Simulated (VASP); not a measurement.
Runs of VASP 6.6.1 on AgBr. The structure is that of space group Fm-3m (No. 225), or close to it. The cells are those of the table. 

```csv
task,level,cell,smearing,gap on the mesh (eV),pressure (GPa),relaxed volume (Å³/atom)
single point,PBE,"a = 4.059 Å, angles 60.0°, 2 atoms",gaussian 0.015 eV,0.67,2.3,-
single point,PBE,"a = 4.059 Å, angles 60.0°, 2 atoms",gaussian 0.023 eV,0.67,2.3,-
single point,revPBE+D3(BJ),"a = 4.039 Å, angles 60.0°, 2 atoms",fermi-dirac 0.05 eV,0.79,-0.1,-
single point,RPBE+D4,"a = 4.050 Å, angles 60.0°, 2 atoms",fermi-dirac 0.05 eV,0.84,0.0,-
relaxation of cell and atoms,revPBE+D3(BJ),"relaxed from a = 4.059 Å, angles 60.0°, 2 atoms",fermi-dirac 0.05 eV,0.79,0.0,(a)
single point,PBE,"a = 4.059 Å, angles 60.0°, 2 atoms",gaussian 0.016 eV,0.67,2.3,-
relaxation of cell and atoms,RPBE+D4,"relaxed from a = 4.059 Å, angles 60.0°, 2 atoms",fermi-dirac 0.05 eV,0.84,0.0,23.50
```

Alike in all rows: potentials or basis VASP PAW PBE potentials, release 64 (Ag, Br); no spin polarisation; k mesh 8 × 8 × 8; cutoff (eV) 500.

Fill in the values left out.

(a) 23.29.

Caveats: semilocal functionals underestimate gaps, and a narrow one can read as zero (at least some runs); the PAW data sets were made with another functional, which shifts forces and pressure a little (at least some runs).

A k mesh can miss the band edges, and the runs leave out spin-orbit coupling on Ag, Br.

Wall time of the runs with 2 atoms in the input: PBE single point (3 runs), 15 to 18 s each; revPBE+D3(BJ) single point, 18 s; RPBE+D4 single point, 20 s; revPBE+D3(BJ) cell relaxation, 27 s; RPBE+D4 cell relaxation, 28 s. They ran on one MPI rank of Intel Xeon Platinum 8375C (Ice Lake). Launch command: `mpirun -np 1 vasp_std > vasp.out`. Each time covers all that its run computed. The hosts were shared, so the times are rough.
